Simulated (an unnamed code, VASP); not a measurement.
One calculation of BAs, two programs

INCAR

```
ALGO = Normal
EDIFF = 1E-8
ENCUT = 420
GGA = CA
GGA_COMPAT = False
ISIF = 2
ISMEAR = -1
LASPH = True
LCHARG = False
LEFG = True
LREAL = False
LWAVE = False
NBANDS = 11
NELM = 120
PREC = Accurate
SIGMA = 0.03
```

KPOINTS

```
k-points
0
Gamma
  15 15 15
```

File POSCAR:

```
BAs
1.0
    0.0238850000      2.4004425000      2.4004425000
    2.4004425000      0.0238850000      2.4004425000
    2.4004425000      2.4004425000      0.0238850000
B As
1 1
Direct
    0.0000000000      0.0000000000      0.0000000000
    0.7500000000      0.7500000000      0.7500000000
```

Input for the unnamed code:

```yaml
crystal:
  lattice:
    - [0.023885, 2.4004425, 2.4004425]
    - [2.4004425, 0.023885, 2.4004425]
    - [2.4004425, 2.4004425, 0.023885]
  atoms:
    - { symbol: B, position: [0.0, 0.0, 0.0] }
    - { symbol: As, position: [0.75, 0.75, 0.75] }
kpoints:
  mp_grid: { grid: [15, 15, 15] }
scf:
  occupations: { method: fermi_dirac, width: 0.03 }
hamiltonian:
  xc: lda
  pseudopotentials: { kind: paw }
output:
  forces: true
  stress: true
  eigenvalues: true
  efg: { contact_densities: true }
```

Change from the starting cell: equal xy, yz and zx shear strains of +1 %, PAW files.

Alike in both runs: task electric field gradients; functional LDA; k mesh 15 × 15 × 15; occupations fermi-dirac, width 0.03 eV; no spin polarisation.

|  | VASP | unnamed code |
| --- | --- | --- |
| version | VASP 6.6.1 | unnamed code |
| potentials or method | VASP PAW LDA potentials, release 64 (B, As) | PAW with the unnamed code's default frozen-core files, scalar-relativistic |
| plane-wave cutoff (eV) | 420 | 420 |
| valence electrons in the cell | 8 | 18 |

```csv
,VASP,unnamed code,unnamed code less VASP
gap on the k mesh at the Fermi level (eV),1.11,1.11,+0.007
rms of the force components (eV/Å),0.063,0.060,-0.0035
size of Vzz on the site where it differs most (V/Å²),12.4,12.0,-0.44
```

LDA's correlation is that of Perdew and Zunger in VASP and of Perdew and Wang (1992) in the unnamed code. Atom by atom the forces differ by 0.003 eV/Å (rms over components). VASP's potentials hold 8 valence electrons a cell and the unnamed code's 18, so a difference there can come from the potentials and not from the codes.

Run times:

- unnamed code: 9.4 s of wall time on 1 thread of an Arm Neoverse V2, started by `dft run input.yaml --threads 1 --pin off --max-ram 3072MiB --backend cpu --events-out ev --progress --plain --runs-dir out`.

Each run was timed once on a host shared with other jobs, which can slow it. A run may also have computed things that aren't shown. The unnamed code was a development build.
